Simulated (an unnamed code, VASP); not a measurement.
# One calculation of Zn2GeN2, two programs

```
Zn Ge N
1.0
     4.23993    0.00000    0.00000
    -2.11996    3.67189    0.00000
     0.00000    0.00000   10.02733
Zn Ge N
2 1 2
Direct
  0.33333 0.66667 0.43134
  0.66667 0.33333 0.56866
  0.00000 0.00000 0.50000
  0.00000 0.00000 0.94503
  0.00000 0.00000 0.05497
```

Alike in both runs: functional PBE; k mesh 6 × 6 × 2; occupations gaussian, width 0.1 eV; no spin polarisation.

The unnamed code relaxed the structure, and its values are those at the end. VASP's run is a single point on that final structure, the one shown.

```csv
,VASP,unnamed code
version,VASP 6.6.1,unnamed code
potentials or method,"VASP PAW PBE potentials, release 64 (Zn, Ge_d, N)","scalar-relativistic, plane waves, PAW"
plane-wave cutoff (eV),520,420
valence electrons in the cell,48,48
```

|  | VASP | unnamed code | unnamed code less VASP |
| --- | --- | --- | --- |
| gap on the k mesh at the Fermi level (eV) | none | none | - |
| pressure (GPa) | 0.7 | 0.0 | -0.64 |
| rms of the force components (eV/Å) | 0.644 | 0.010 | -0.6342 |

A gap of «none» marks a metal or a gap that the smearing closes. The functional is the same, so the differences come from potentials, cutoffs and numerics.

Noted on VASP's run: the standard files for N, O and F lose accuracy on very short bonds.

Time and hardware:

- unnamed code: 87 s of wall time on 1 thread of an Intel Xeon at 2.5 GHz (Skylake/Cascade Lake), started by `dft run input.yaml --threads 1 --pin off --max-ram 2560MiB --backend cpu --events-out ev --progress --plain --runs-dir out`.

Each time is that of a single run on a host shared with other jobs, which can slow it. The unnamed code's time covers its whole relaxation, of 8 steps. The unnamed code was a development build. These times show the scale of the cost.
